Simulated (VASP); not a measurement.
Here is a VASP 6.6.1 calculation.

Contents of INCAR:

```
ALGO = Normal ; EDIFF = 1E-6
ENCUT = 600 ; GGA = PE
GGA_COMPAT = False ; ISIF = 2
ISMEAR = 0 ; LASPH = True
LCHARG = False ; LREAL = False
LWAVE = False ; NBANDS = 31
NELM = 120 ; PREC = Accurate
SIGMA = 0.15
```

KPOINTS

```
k-points
0
Gamma
  4 4 4
```

File POSCAR:

```
Be3CdO4
1.0
   -2.1218063191      2.1218063191      3.9848713541
    2.1218063191     -2.1218063191      3.9848713541
    2.1218063191      2.1218063191     -3.9848713541
Be Cd O
3 1 4
Direct
    0.2500000000      0.7500000000      0.5000000000
    0.7500000000      0.2500000000      0.5000000000
    0.5000000000      0.5000000000      0.0000000000
    0.0000000000      0.0000000000      0.0000000000
    0.4405687737      0.8494658917      0.0000000000
    0.8494658917      0.4405687737      0.0000000000
    0.1505341083      0.1505341083      0.5911028820
    0.5594312263      0.5594312263      0.4088971180
```

Potentials or basis: VASP PAW PBE potentials, release 64 (Be, Cd, O).

Launch:

```bash
$ cat potpaw_PBE.64/Be/POTCAR potpaw_PBE.64/Cd/POTCAR potpaw_PBE.64/O/POTCAR > POTCAR
$ mpirun -np 1 vasp_std > vasp.out
```

Task: What does it give for the pressure?

Result: 0.6 GPa.

Task: Predict the largest force.

Result: 0.103 eV/Å.

Task: What does it give for the band gap on the k mesh?

Result: 3.04 eV.

Forces in eV/Å, atoms in the order of the input:
```
Be   0.000  0.000  0.000
Be   0.000  0.000  0.000
Be   0.000  0.000  0.000
Cd   0.000  0.000  0.000
O   -0.066  0.066  0.043
O    0.066 -0.066  0.043
O    0.066  0.066 -0.043
O   -0.066 -0.066 -0.043
```

The PBE single point behind this (8 atoms in its input) took 31 s of wall time on one MPI rank of Intel Xeon 8481C. The host was shared with other jobs, which can slow a run.
